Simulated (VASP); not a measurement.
Set up this calculation in VASP 6.6.1, as the native input.

```yaml
Task: single point
Functional: PBE
Potentials_or_basis: VASP PAW PBE potentials, release 64 (Mo_sv, O, Se)
Cutoff: 520 eV
k_mesh: 12 × 12 × 1
Occupations: fermi-dirac, width 0.02 eV
Spin: no spin polarisation
Dipole_correction: yes
Further_INCAR_settings: ALGO = Normal; EDIFF = 1e-06; NBANDS = 20
```

The structure of MoSeO lies in POSCAR:

```
MoSeO
1.0
    3.1195298631      0.0000000000      0.0000000000
   -1.5597649316      2.7015921093      0.0000000000
    0.0000000000      0.0000000000     29.7142257640
Mo O Se
1 1 1
Direct
    0.0000000000      0.0000000000      0.3116551365
    0.3333333333      0.6666666667      0.3452924614
    0.6666666667      0.3333333333      0.2517080815
```

These files were run (other wordings do the same):

INCAR

```
SYSTEM = MoSeO
PREC = Accurate
ENCUT = 520
EDIFF = 1E-6
ISMEAR = -1
SIGMA = 0.02
LREAL = .False.
LASPH = .True.
NELM = 60
ALGO = Normal
ISIF = 2
LWAVE = .False.
LCHARG = .False.
LDIPOL = .True.
IDIPOL = 3
DIPOL = 0.5 0.5 0.303
GGA = PE
NBANDS = 20
```

KPOINTS

```
Automatic mesh
0
Gamma
  12 12 1
  0 0 0
```

Potentials or basis: VASP PAW PBE potentials, release 64 (Mo_sv, O, Se).

The run is started by

```console
$ cat potpaw_PBE.64/Mo_sv/POTCAR potpaw_PBE.64/O/POTCAR potpaw_PBE.64/Se/POTCAR > POTCAR
$ mpirun -np 1 vasp_std > vasp.out
```

It gave:

The largest force is 0.400 eV/Å and the band gap on the k mesh is zero (bands 13 and 14 overlap by 0.11 eV).

Wall time 59 s on 1 thread of Intel(R) Xeon(R) 6975P-C (Granite Rapids) (shared host), peak memory 0.4 GiB.
